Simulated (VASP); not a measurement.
# Zn15GaO16 (a cell with a defect) in VASP: relaxation of the atoms with PBE

Aim: the relaxation of the atoms of Zn15GaO16 (a cell with a defect) with PBE.

Program: VASP 6.6.1. These are calculated values, not measurements. Logs are shortened: lines on timing, memory, paths and dates and some standing lists are left out, and cuts for length are marked.

## (1) The cell of the first run

The cell holds a defect, 32 atoms: a = 6.560 Å, b = 6.560 Å, c = 10.588 Å, α = 90.00°, β = 90.00°, γ = 120.00°.

## (2) Relaxation of the atoms, PBE

Input file INCAR:

```
ALGO     = Normal         # electronic algorithm
EDIFF    = 1E-7           # SCF threshold, eV
EDIFFG   = -0.03          # ionic threshold
ENCUT    = 520            # plane-wave cutoff, eV
GGA      = PE             # functional
GGA_COMPAT= False        
IBRION   = 2              # ionic algorithm
ISIF     = 2              # what is computed and relaxed
ISMEAR   = -1             # smearing method
LASPH    = True           # aspherical terms in the spheres
LCHARG   = False          # write CHGCAR
LREAL    = Auto         
LWAVE    = False          # write WAVECAR
NELECT   = 290.0        
NELM     = 120            # most SCF steps
NELMIN   = 4            
NSW      = 100            # ionic steps
PREC     = Accurate       # precision mode
SIGMA    = 0.01           # smearing width, eV
```

Input file KPOINTS:

```
Automatic mesh
0
Gamma
  1 1 1
  0.25 0.25 0.25
```

Input file POSCAR:

```
Zn15GaO16
1.0
    6.5598299100      0.0000000000      0.0000000000
   -3.2799149500      5.6809793400      0.0000000000
    0.0000000000      0.0000000000     10.5880970600
Zn O Ga
15 16 1
Direct
    0.3333333300      0.1666666700      0.2503066000
    0.1666666700      0.3333333300      0.0003066000
    0.3333333300      0.1666666700      0.7503066000
    0.1666666700      0.3333333300      0.5003066000
    0.3333333300      0.6666666700      0.2503066000
    0.1666666700      0.8333333300      0.0003066000
    0.3333333300      0.6666666700      0.7503066000
    0.1666666700      0.8333333300      0.5003066000
    0.8333333300      0.1666666700      0.2503066000
    0.6666666700      0.3333333300      0.0003066000
    0.8333333300      0.1666666700      0.7503066000
    0.8333333300      0.6666666700      0.2503066000
    0.6666666700      0.8333333300      0.0003066000
    0.8333333300      0.6666666700      0.7503066000
    0.6666666700      0.8333333300      0.5003066000
    0.3333333300      0.1666666700      0.4398484000
    0.1666666700      0.3333333300      0.1898484000
    0.3333333300      0.1666666700      0.9398484000
    0.1666666700      0.3333333300      0.6898484000
    0.3333333300      0.6666666700      0.4398484000
    0.1666666700      0.8333333300      0.1898484000
    0.3333333300      0.6666666700      0.9398484000
    0.1666666700      0.8333333300      0.6898484000
    0.8333333300      0.1666666700      0.4398484000
    0.6666666700      0.3333333300      0.1898484000
    0.8333333300      0.1666666700      0.9398484000
    0.6666666700      0.3333333300      0.6898484000
    0.8333333300      0.6666666700      0.4398484000
    0.6666666700      0.8333333300      0.1898484000
    0.8333333300      0.6666666700      0.9398484000
    0.6666666700      0.8333333300      0.6898484000
    0.6666666700      0.3333333300      0.5003066000
```

Potentials or basis: VASP PAW PBE potentials, release 64 (Zn, O, Ga_d).

Command:

```sh
cat potpaw_PBE.64/Zn/POTCAR potpaw_PBE.64/O/POTCAR potpaw_PBE.64/Ga_d/POTCAR > POTCAR
mpirun -np 1 vasp_std > vasp.out
```

OUTCAR:

```text
EDIFF = 1E-7
   EDIFFG = -0.03
   ENCUT = 520
   GGA = PE
   IBRION = 2
   ISIF = 2
   ISMEAR = -1
   LASPH = True
   LREAL = Auto
   NELECT = 290.0
   NELM = 120
   NELMIN = 4
   NSW = 100
   PREC = Accurate

 ion  position               nearest neighbor table
   1  0.333  0.167  0.250-  17 2.00  21 2.00  25 2.00  16 2.01
   2  0.167  0.333  0.000-  18 2.00  22 2.00  26 2.00  17 2.01
   3  0.333  0.167  0.750-  19 2.00  23 2.00  27 2.00  18 2.01
   4  0.167  0.333  0.500-  16 2.00  20 2.00  24 2.00  19 2.01
   5  0.333  0.667  0.250-  21 2.00  17 2.00  29 2.00  20 2.01
   6  0.167  0.833  0.000-  22 2.00  18 2.00  30 2.00  21 2.01
[... 24 lines left out ...]
  31  0.667  0.833  0.690-  14 2.00  11 2.00   7 2.00  15 2.01
  32  0.667  0.333  0.500-  24 2.00  28 2.00  16 2.00  27 2.01

  LATTYP: Found a hexagonal cell.
 ALAT       =     6.5598299100
 C/A-ratio  =     1.6140810364

  Lattice vectors:

 A1 = (   6.5598299100,   0.0000000000,   0.0000000000)
 A2 = (  -3.2799149500,   5.6809793400,   0.0000000000)
 A3 = (   0.0000000000,   0.0000000000,  10.5880970600)

Analysis of symmetry for initial positions (statically):
=====================================================================
 Subroutine PRICEL returns:
 Original cell was already a primitive cell.

 Routine SETGRP: Setting up the symmetry group for a
 hexagonal supercell.

 Subroutine GETGRP returns: Found  6 space group operations
 (whereof  6 operations were pure point group operations)
 out of a pool of 24 trial point group operations.

The static configuration has the point symmetry C_3v.

Analysis of symmetry for dynamics (positions and initial velocities):
=====================================================================
 Subroutine PRICEL returns:
 Original cell was already a primitive cell.

 Routine SETGRP: Setting up the symmetry group for a
 hexagonal supercell.

 Subroutine GETGRP returns: Found  6 space group operations
 (whereof  6 operations were pure point group operations)
 out of a pool of 24 trial point group operations.

The dynamic configuration has the point symmetry C_3v.

 Subroutine INISYM returns: Found  6 space group operations
 (whereof  6 operations are pure point group operations),
 and found     1 'primitive' translations

----------------------------------------------------------------------------------------

                                     Primitive cell

  volume of cell :     394.5788

  direct lattice vectors                    reciprocal lattice vectors
     6.559829910  0.000000000  0.000000000     0.152442977  0.088012994  0.000000000
    -3.279914950  5.680979340  0.000000000     0.000000000  0.176025988  0.000000000
     0.000000000  0.000000000 10.588097060     0.000000000  0.000000000  0.094445677

  length of vectors
     6.559829910  6.559829902 10.588097060     0.176025988  0.176025988  0.094445677

  position of ions in fractional coordinates (direct lattice)
     0.333333330  0.166666670  0.250306600
     0.166666670  0.333333330  0.000306600
     0.333333330  0.166666670  0.750306600
     0.166666670  0.333333330  0.500306600
     0.333333330  0.666666670  0.250306600
     0.166666670  0.833333330  0.000306600
[... 24 lines left out ...]
     0.666666670  0.833333330  0.689848400
     0.666666670  0.333333330  0.500306600

  ion indices of the primitive-cell ions
   primitive index   ion index
                 1           1
                 2           2
                 3           3
                 4           4
                 5           5
                 6           6
[... 24 lines left out ...]
                31          31
                32          32

----------------------------------------------------------------------------------------

 KPOINTS: Automatic mesh

Automatic generation of k-mesh.
 Grid dimensions read from file:
 generate k-points for:    1    1    1

 Generating k-lattice:

  Cartesian coordinates                     Fractional coordinates (reciprocal lattice)
     0.152442977  0.088012994  0.000000000     1.000000000  0.000000000  0.000000000
     0.000000000  0.176025988  0.000000000     0.000000000  1.000000000  0.000000000
     0.000000000  0.000000000  0.094445677     0.000000000  0.000000000  1.000000000

  Length of vectors
     0.176025988  0.176025988  0.094445677

  Shift w.r.t. Gamma in fractional coordinates (k-lattice)
     0.250000000  0.250000000  0.250000000

 Subroutine IBZKPT returns following result:
 ===========================================

 Found      1 irreducible k-points:

 Following reciprocal coordinates:
            Coordinates               Weight
  0.250000  0.250000  0.250000     12.000000
   k-points           NKPTS =      1   k-points in BZ     NKDIM =      1   number of bands    NBANDS=    174
   number of dos      NEDOS =    301   number of ions     NIONS =     32
   total plane-waves  NPLWV = 200000
   dimension x,y,z NGX =    50 NGY =   50 NGZ =   80
   dimension x,y,z NGXF=   100 NGYF=  100 NGZF=  160
   ions per type =              15  16   1
   NGX,Y,Z   is equivalent  to a cutoff of  12.67, 12.67, 12.56 a.u.
   NGXF,Y,Z  is equivalent  to a cutoff of  25.34, 25.34, 25.12 a.u.
 SYSTEM =  unknown system
   PREC   = accura    normal or accurate (medium, high low for compatibility)
   ISTART =      0    job   : 0-new  1-cont  2-samecut
   ICHARG =      2    charge: 1-file 2-atom 10-const
   ISPIN  =      1    spin polarized calculation?
   LNONCOLLINEAR =      F non collinear calculations
   LSORBIT =      F    spin-orbit coupling
   LASPH  =      T    aspherical Exc in radial PAW
   ENCUT  =  520.0 eV  38.22 Ry    6.18 a.u.  12.20 12.20 19.69*2*pi/ulx,y,z
   NELM   =    120;   NELMIN=  4; NELMDL= -5     # of ELM steps
   EDIFF  = 0.1E-06   stopping-criterion for ELM
   LREAL  =      T    real-space projection
   EDIFFG = -.3E-01   stopping-criterion for IOM
   NSW    =    100    number of steps for IOM
   IBRION =      2    ionic relax: 0-MD 1-quasi-New 2-CG
   NFREE  =      1    steps in history (QN), initial steepest desc. (CG)
   ISIF   =      2    stress and relaxation
   ISYM   =      2    0-nonsym 1-usesym 2-fastsym
   POTIM  = 0.5000    time-step for ionic-motion
   TEBEG  =    0.0;   TEEND  =   0.0 temperature during run
   PSTRESS=    0.0 pullay stress
   NELECT =     290.0000    total number of electrons
   NUPDOWN=      -1.0000    fix difference up-down
   EMIN   =  10.00;   EMAX   =-10.00  energy-range for DOS
   EFERMI =   0.00;   METHOD = LEGACY
   ISMEAR =    -1;   SIGMA  =   0.01  broadening in eV -4-tet -1-fermi 0-gaus
   EFERMI_NEDOS =   21; number of points for ismear=-14 and -15
   IALGO  =     38    algorithm
   IMIX   =      4    mixing-type and parameters
     AMIX     =   0.40;   BMIX     =  1.00
     AMIX_MAG =   1.60;   BMIX_MAG =  1.00
  volume/ion in A,a.u.               =      12.33        83.21
  Fermi-wavevector in a.u.,A,eV,Ry     =   1.477394  2.791869 29.697332  2.182692
  Thomas-Fermi vector in A             =   2.591803
   LORBIT       =      0    0 simple, 1 ext, 2 COOP (PROOUT), +10 PAW based schemes
   GGA     = PE    functional components
   LHFCALC =     F    Hartree Fock is set to
   AEXX    =    0.0000 exact exchange contribution
   IVDW    =     0    specifies the selected vdW correction
   LEPSILON=     F    determine dielectric tensor
   LRPA    =     F    only Hartree local field effects (RPA)
 conjugate gradient relaxation of ions
 non-spin polarized calculation
  energy-cutoff  :      520.00
  volume of cell :      394.58
 maximum number of plane-waves:     10629
 NGX is ok and might be reduce to    48
   NGX = 25   NGY = 25   NGZ = 39

--------------------------------------- Ionic step        1  -------------------------------------------

 number of electron     290.0000226 magnetization

 Free energy of the ion-electron system (eV)
  ---------------------------------------------------
  ext. energy  EPLUGINS =         0.00000000
  ---------------------------------------------------
  free energy    TOTEN  =      -141.84694215 eV

  energy without entropy =     -141.84694215  energy(sigma->0) =     -141.84694215

------------------------ aborting loop because EDIFF is reached ----------------------------------------

  FORCE on cell =-STRESS in cart. coord.  units (eV):
  Direction    XX          YY          ZZ          XY          YZ          ZX
  --------------------------------------------------------------------------------------
  -------------------------------------------------------------------------------------
  Total       12.1819914     12.1819914     17.5843655      0.0000000     -0.0000000     -0.0000000
  in kB       49.4646762     49.4646761     71.4008829      0.0000000     -0.0000000     -0.0000000
  external PRESSURE =      56.7767450 kB  Pullay stress =       0.0000000 kB
[... 315 lines left out ...]
  energy  without entropy=     -141.9564350272  energy(sigma->0) =     -141.95643503

--------------------------------------- Ionic step        6  -------------------------------------------

 number of electron     290.0000148 magnetization

 Free energy of the ion-electron system (eV)
  ---------------------------------------------------
  ext. energy  EPLUGINS =         0.00000000
  ---------------------------------------------------
  free energy    TOTEN  =      -141.95765918 eV

  energy without entropy =     -141.95765918  energy(sigma->0) =     -141.95765918

 E-fermi :   4.0387     XC(G=0): -10.8445

 val. band max:        3.7655892082   @ k =   0.2500   0.2500   0.2500
 cond. band min:       4.6809538489   @ k =   0.2500   0.2500   0.2500
 fundamental gap:      0.9153646407
 Fermi energy:         4.0387165143

 k-point     1 :       0.2500    0.2500    0.2500
  band No.  band energies     occupation
      1     -16.9166      2.00000
      2     -16.7060      2.00000
      3     -16.6111      2.00000
      4     -16.6029      2.00000
      5     -16.3843      2.00000
      6     -16.2556      2.00000
[... 149 lines left out ...]
    156       7.7637      0.00000
    157       7.9872      0.00000
 [bands above 157 left out]

------------------------ aborting loop because EDIFF is reached ----------------------------------------

  FORCE on cell =-STRESS in cart. coord.  units (eV):
  Direction    XX          YY          ZZ          XY          YZ          ZX
  --------------------------------------------------------------------------------------
  -------------------------------------------------------------------------------------
  Total       12.5537053     12.5537053     16.9726744      0.0000000      0.0000000     -0.0000000
  in kB       50.9740110     50.9740109     68.9171261      0.0000000      0.0000000     -0.0000000
  external PRESSURE =      56.9550494 kB  Pullay stress =       0.0000000 kB
[... 47 lines left out ...]
  FREE ENERGIE OF THE ION-ELECTRON SYSTEM (eV)
  ---------------------------------------------------
  free  energy   TOTEN  =      -141.9576591809 eV

  energy  without entropy=     -141.9576591809  energy(sigma->0) =     -141.95765918

 reached required accuracy - stopping structural energy minimisation
```

Wall time 14 min (1 thread of Intel Xeon 8259CL, shared host); peak memory 0.52 GiB.

Results:

- Free energy: -141.9577 eV
- Energy gained by relaxing: 3.5 meV/atom
- Ionic steps: 6
- Largest force after relaxing: 0.023 eV/Å

Forces in eV/Å, atoms in the order of the input:
```
Zn   0.004  0.002  0.015
Zn   0.000 -0.009  0.002
Zn   0.009  0.005 -0.008
Zn   0.000 -0.013 -0.007
Zn   0.000  0.000  0.007
Zn  -0.008  0.005  0.002
Zn   0.000  0.000  0.010
Zn  -0.011  0.007 -0.007
Zn  -0.004  0.002  0.015
Zn   0.000  0.000  0.001
Zn  -0.009  0.005 -0.008
Zn   0.000 -0.005  0.015
Zn   0.008  0.005  0.002
Zn   0.000 -0.010 -0.008
Zn   0.011  0.007 -0.007
O   -0.001  0.000 -0.007
O    0.000 -0.007  0.002
O    0.002  0.001 -0.008
O    0.000 -0.004 -0.003
O    0.000  0.000  0.017
O   -0.006  0.003  0.002
O    0.000  0.000  0.023
O   -0.003  0.002 -0.003
O    0.001  0.000 -0.007
O    0.000  0.000 -0.003
O   -0.002  0.001 -0.008
O    0.000  0.000 -0.010
O    0.000  0.001 -0.007
O    0.006  0.003  0.002
O    0.000 -0.002 -0.008
O    0.003  0.002 -0.003
Ga   0.000  0.000 -0.004
```

The path:
| step | energy change (eV) | largest force (eV/Å) | pressure (GPa) |
| --- | --- | --- | --- |
| 1 | 0.0000 | 0.5137 | 5.68 |
| 2 | -0.0644 | 0.3883 | 5.63 |
| 3 | -0.0980 | 0.1858 | 5.70 |
| 4 | -0.1091 | 0.0783 | 5.71 |
| 5 | -0.1095 | 0.0564 | 5.71 |
| 6 | -0.1107 | 0.0226 | 5.70 |

Final structure:
```cif
data_structure
_symmetry_space_group_name_H-M 'P 1'
_symmetry_Int_Tables_number 1
_cell_length_a 6.5598
_cell_length_b 6.5598
_cell_length_c 10.5881
_cell_angle_alpha 90.000
_cell_angle_beta 90.000
_cell_angle_gamma 120.000
_cell_volume 394.58
loop_
_atom_site_label
_atom_site_type_symbol
_atom_site_fract_x
_atom_site_fract_y
_atom_site_fract_z
_atom_site_occupancy
Zn1 Zn 0.33316 0.16658 0.24752 1
Zn2 Zn 0.16694 0.33388 0.99969 1
Zn3 Zn 0.33086 0.16543 0.75125 1
Zn4 Zn 0.16791 0.33582 0.50171 1
Zn5 Zn 0.33333 0.66667 0.24958 1
Zn6 Zn 0.16694 0.83306 0.99969 1
Zn7 Zn 0.33333 0.66667 0.75093 1
Zn8 Zn 0.16791 0.83209 0.50171 1
Zn9 Zn 0.83342 0.16658 0.24752 1
Zn10 Zn 0.66667 0.33333 0.99934 1
Zn11 Zn 0.83457 0.16543 0.75125 1
Zn12 Zn 0.83342 0.66684 0.24752 1
Zn13 Zn 0.66612 0.83306 0.99969 1
Zn14 Zn 0.83457 0.66914 0.75125 1
Zn15 Zn 0.66418 0.83209 0.50171 1
O1 O 0.34572 0.17286 0.44193 1
O2 O 0.16670 0.33341 0.18976 1
O3 O 0.33338 0.16669 0.94015 1
O4 O 0.16679 0.33358 0.69099 1
O5 O 0.33333 0.66667 0.43940 1
O6 O 0.16670 0.83330 0.18976 1
O7 O 0.33333 0.66667 0.94043 1
O8 O 0.16679 0.83321 0.69099 1
O9 O 0.82714 0.17286 0.44193 1
O10 O 0.66667 0.33333 0.18907 1
O11 O 0.83331 0.16669 0.94015 1
O12 O 0.66667 0.33333 0.68379 1
O13 O 0.82714 0.65428 0.44193 1
O14 O 0.66659 0.83330 0.18976 1
O15 O 0.83331 0.66662 0.94015 1
O16 O 0.66642 0.83321 0.69099 1
Ga1 Ga 0.66667 0.33333 0.50099 1
```

Caveat: the k points lie up to 1.11 Å⁻¹ apart, too coarse for converged energies, forces and pressures; the cell carries a net charge on a neutralising background, which shifts energy and pressure; the cell is charged against a uniform background, so pressure and absolute levels hang on convention.
